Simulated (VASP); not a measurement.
## Zn9Cd7O16: single point with PBEsol

The system is Zn9Cd7O16.

```
Cd Zn O
1.0
     6.68917    0.00000    0.00000
     0.00000   11.58599    0.00000
     0.00000    0.00000    5.40619
Cd Zn O
7 9 16
Direct
  0.24496 0.07977 0.52204
  0.99525 0.32315 0.49655
  0.24407 0.57695 0.52870
  0.75003 0.59818 0.49712
  0.49862 0.83271 0.50822
  0.74346 0.41976 0.00240
  0.74605 0.90615 0.01052
  0.74695 0.08202 0.50043
  0.51254 0.33217 0.47753
  0.98991 0.83119 0.48512
  0.00160 0.17589 0.99033
  0.49827 0.16463 0.00683
  0.26282 0.41339 0.01834
  0.01094 0.66542 0.02732
  0.50720 0.66443 0.99822
  0.22386 0.91050 0.98642
  0.01681 0.16387 0.38968
  0.51595 0.15107 0.38281
  0.25322 0.41651 0.37529
  0.01006 0.66743 0.37993
  0.74551 0.40637 0.37394
  0.50326 0.66338 0.39804
  0.23919 0.93334 0.37494
  0.75336 0.91233 0.40300
  0.25800 0.08367 0.87067
  0.01608 0.33935 0.89477
  0.74823 0.09044 0.88087
  0.51471 0.33310 0.86635
  0.26996 0.58503 0.86330
  0.01051 0.83830 0.85791
  0.74683 0.58082 0.89287
  0.48848 0.83492 0.88327
```

- Program: VASP 6.6.1
- Task: single point
- Functional: PBEsol
- Potentials or basis: VASP PAW PBE potentials, release 64 (Cd, Zn, O)
- Cutoff: 600 eV
- k mesh: 1 × 1 × 1, shifted
- Occupations: fermi-dirac, width 0.05 eV
- Spin: collinear spin

```json
{
  "Pressure": "13.4 GPa",
  "Largest force": "8.503 eV/Å",
  "Band gap on the k mesh": "1.63 eV (least direct gap 1.65 eV)",
  "Net moment": "0.00 μB per cell",
  "Valence electrons inside the program's atomic spheres": "Cd 10.76, 10.52, 10.66, 10.53, 10.50, 10.60, 10.41; Zn 10.82, 10.78, 10.84, 10.71, 10.75, 10.70, 10.77, 10.85 (each value once); O 5.00, 4.96, 4.98, 5.01, 5.02, 4.97, 4.92, 4.95 (each value once)"
}
```

Forces in eV/Å, atoms in the order of the input:
```
Cd   1.817  2.504 -1.234
Cd   0.485  1.943  1.212
Cd   0.051 -0.329 -5.310
Cd   1.947 -3.004  1.217
Cd  -2.079  0.684 -1.021
Cd   1.398 -1.263 -0.108
Cd   0.531  1.580 -0.034
Zn   1.239 -0.119  0.546
Zn  -1.054 -0.900  0.850
Zn   1.365  0.551  0.301
Zn   0.026 -0.779  0.492
Zn   0.137  0.075 -0.049
Zn   0.270 -0.134 -0.774
Zn   0.111 -0.025 -1.397
Zn  -0.353  0.475  0.544
Zn   2.170  1.614  1.417
O   -3.602 -1.660 -3.201
O    0.289  2.148 -1.276
O    1.474 -1.602 -1.091
O    0.321  2.097 -1.515
O   -0.917  1.292  1.822
O   -3.008  0.833 -3.410
O   -0.965 -6.320 -3.211
O    1.666  1.485  0.085
O   -0.202  0.208  6.097
O    1.223 -0.578  0.493
O    0.601  0.381 -0.255
O   -3.331 -1.852 -1.102
O   -0.188  0.317  8.495
O   -0.613 -2.394 -0.737
O    1.015  4.090  0.149
O   -1.826 -1.317  2.004
```

Stress tensor (GPa, compression positive):
```
13.21 -0.56  3.05
-0.56 11.52  1.56
 3.05  1.56 15.54
```

Levels at points of the mesh, in eV from the valence-band top:
Spin up:
| k point | band 140 | band 141 | band 142 | band 143 | band 144 | band 145 | band 146 | band 147 | band 148 | band 149 |
| --- | --- | --- | --- | --- | --- | --- | --- | --- | --- | --- |
| (0.25, 0.25, 0.25) | -0.67 | -0.59 | -0.51 | -0.29 | 0.00 | 1.65 | 2.55 | 3.45 | 3.72 | 3.94 |
Spin down:
```tsv
k point	band 140	band 141	band 142	band 143	band 144	band 145	band 146	band 147	band 148	band 149
(0.25, 0.25, 0.25)	-0.67	-0.59	-0.51	-0.29	0.00	1.65	2.55	3.45	3.72	3.94
```

It took 13 min on 1 thread of Intel(R) Xeon(R) 6975P-C (Granite Rapids), with other jobs on the host, peak memory 0.99 GiB.

Caveat: the k points lie up to 0.58 Å⁻¹ apart; the PAW data sets were made with another functional, which shifts forces and pressure a little; a shifted mesh leaves out Γ, where band edges can lie. A k mesh can miss the band edges.
